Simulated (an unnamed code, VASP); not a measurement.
**One calculation of SbPt, two programs**

The input INCAR:

```
  ALGO = Normal
  EDIFF = 1E-8
  ENCUT = 400
  GGA_COMPAT = F
  ISIF = 2
  ISMEAR = -1
  LASPH = T
  LCHARG = F
  LEFG = T
  LREAL = F
  LWAVE = F
  NBANDS = 23
  NELM = 120
  PREC = Accurate
  SIGMA = 0.08
```

Contents of KPOINTS:

```
k-points
0
Gamma
  11 11 8
```

The input POSCAR:

```
SbPt
1.0
    4.1299978706     -0.0412999787     -0.0412999787
   -2.1007657660      3.5973330628     -0.0151168414
   -0.0547200000     -0.0547200000      5.4720000000
Sb Pt
2 2
Direct
    0.3333333333      0.6666666667      0.2500000000
    0.6666666667      0.3333333333      0.7500000000
    0.0000000000      0.0000000000      0.0000000000
    0.0000000000      0.0000000000      0.5000000000
```

Input for the unnamed code:

```yaml
crystal:
  lattice:
    - [4.1299978706, -0.0412999787, -0.0412999787]
    - [-2.100765766, 3.5973330628, -0.0151168414]
    - [-0.05472, -0.05472, 5.472]
  atoms:
    - { symbol: Sb, position: [0.3333333333, 0.6666666667, 0.25] }
    - { symbol: Sb, position: [0.6666666667, 0.3333333333, 0.75] }
    - { symbol: Pt, position: [0.0, 0.0, 0.0] }
    - { symbol: Pt, position: [0.0, 0.0, 0.5] }
kpoints:
  mp_grid: { grid: [11, 11, 8] }
scf:
  occupations: { method: fermi_dirac, width: 0.08 }
hamiltonian:
  xc: lda
  pseudopotentials: { kind: paw }
output:
  forces: true
  stress: true
  eigenvalues: true
  efg: { contact_densities: true }
  write_density: true
  write_potential: true
  elf: true
  volumetric_format: npy
```

Change from the starting cell: equal xy, yz and zx shear strains of -2 %, PAW files.

Alike in both runs: task electric field gradients; functional LDA; k mesh 11 × 11 × 8; occupations fermi-dirac, width 0.08 eV; no spin polarisation.

|  | VASP | unnamed code |
| --- | --- | --- |
| version | VASP 6.6.1 | unnamed code |
| potentials or method | VASP PAW LDA potentials, release 64 (Sb, Pt) | PAW with the unnamed code's default frozen-core files, scalar-relativistic |
| plane-wave cutoff (eV) | 400 | 420 |
| valence electrons in the cell | 30 | 66 |

```csv
,VASP,unnamed code,unnamed code less VASP
pressure (GPa),0.3,0.0,-0.27
"traceless stress, the component that is largest in VASP (GPa)",1.15,1.13,-0.016
rms of the force components (eV/Å),0.063,0.062,-0.0016
size of Vzz on the site where it differs most (V/Å²),124.9,56.8,-68.15
```

LDA's correlation is that of Perdew and Zunger in VASP and of Perdew and Wang (1992) in the unnamed code. Atom by atom the forces differ by 0.002 eV/Å (rms over components). VASP's potentials hold 30 valence electrons a cell and the unnamed code's 66, so a difference there can come from the potentials and not from the codes.

Spin-orbit coupling is off throughout.

Run times:

|  | unnamed code | VASP |
| --- | --- | --- |
| wall time | 130 s | not given |
| run on | 1 thread | 1 core |
| processor | Arm Neoverse V1 | Intel Xeon 8259CL |
| launch command | `dft run input.yaml --threads 1 --pin off --max-ram 4096MiB --backend cpu --events-out ev --progress --plain --runs-dir out` | `mpirun -np 1 vasp_std > vasp.out` |

Each time is that of a single run on a shared host, so it is rough. A run may also have computed things that aren't shown. The unnamed code was a development build.
